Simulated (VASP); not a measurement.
Si2N, 6 atoms in the cell. The structure is tetragonal, space group P4/nmm (No. 129). The conventional cell has a = 3.662 Å, b = 3.662 Å, c = 6.451 Å, α = 90.00°, β = 90.00°, γ = 90.00°. Within 2.3 Å of Si (site symmetry 4mm) lie 1 N at 1.71 Å. Si (site symmetry 4mm) has 1 N at 2.20 Å and 5 Si at 2.54 to 2.60 Å within 2.9 Å. Within 2.3 Å of N (site symmetry 4mm) lie 2 Si at 1.71 to 2.20 Å. The cell was generated, and may not be a known phase.

| Property | Result |
| --- | --- |
| Program | VASP 6.6.1 |
| Task | relaxation of cell and atoms |
| Functional | PBE |
| Potentials or basis | VASP PAW PBE potentials, release 64 (Si, N) |
| Cutoff | 600 eV |
| k mesh | 4 × 4 × 3 |
| Occupations | gaussian, width 0.2 eV |
| Spin | no spin polarisation |
| Dipole correction | no |
| Further INCAR settings | ALGO = Normal; EDIFF = 1e-07; IBRION = 2; EDIFFG = -0.08; NSW = 36; ISIF = 3 |

Potentials or basis: VASP PAW PBE potentials, release 64 (Si, N).

Launch:

```sh
$ cat potpaw_PBE.64/Si/POTCAR potpaw_PBE.64/N/POTCAR > POTCAR
$ mpirun -np 1 vasp_std > vasp.out
```

Hardware: 1 thread of Intel(R) Xeon(R) Processor (Emerald Rapids), on a shared host.

How long does it take, and how much memory?

Wall time 7.7 min on 1 thread of Intel(R) Xeon(R) Processor (Emerald Rapids), with other jobs on the host, peak memory 0.21 GiB. Counts: scf iterations 170, k points 12, ion steps 18.
